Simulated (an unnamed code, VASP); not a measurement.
**One calculation of HfBi3O, two programs**

```xyz
5
Lattice="6.5310 0.0000 0.0000 -3.2655 5.6560 0.0000 0.0000 0.0000 3.8683" Properties=species:S:1:pos:R:3 pbc="T T T"
Hf    0.0000    0.0000    0.0000
Bi    3.2655    0.0000    1.9342
Bi   -1.6328    2.8280    1.9342
Bi    1.6328    2.8280    1.9342
O     0.0000    0.0000    1.9342
```

Alike in both runs: functional PBE; k mesh 6 × 6 × 10; occupations gaussian, width 0.1 eV; no spin polarisation.

The unnamed code relaxed the structure, and its values are those at the end. VASP's run is a single point on that final structure, the one shown.

|  | VASP | unnamed code |
| --- | --- | --- |
| version | VASP 6.6.1 | unnamed code |
| potentials or method | VASP PAW PBE potentials, release 64 (Hf_pv, Bi_d, O) | scalar-relativistic, plane waves, PAW |
| plane-wave cutoff (eV) | 520 | 420 |
| valence electrons in the cell | 61 | 77 |

The unnamed code gave:

* gap on the k mesh at the Fermi level (eV): none
* pressure (GPa): 0.0

Which values does VASP return?

gap on the k mesh at the Fermi level (eV): none; pressure (GPa): -0.4.

A gap of «none» marks a metal or a gap that the smearing closes. VASP's potentials hold 61 valence electrons a cell and the unnamed code's 77, so a difference there can come from the potentials and not from the codes.

Spin-orbit coupling is off throughout.

Run times:

|  | unnamed code | VASP |
| --- | --- | --- |
| wall time | 93 s | not given |
| run on | 1 thread | 1 core |
| processor | Arm Neoverse V2 | Intel Xeon Platinum 8488C (Sapphire Rapids) |
| launch command | `dft run input.yaml --threads 1 --pin off --max-ram 2560MiB --backend cpu --events-out ev --progress --plain --runs-dir out` | `mpirun -np 1 vasp_std > vasp.out` |

Each time is that of a single run on a shared host, so it is rough. The unnamed code's time covers its whole relaxation, of 5 steps. The unnamed code was a development build.
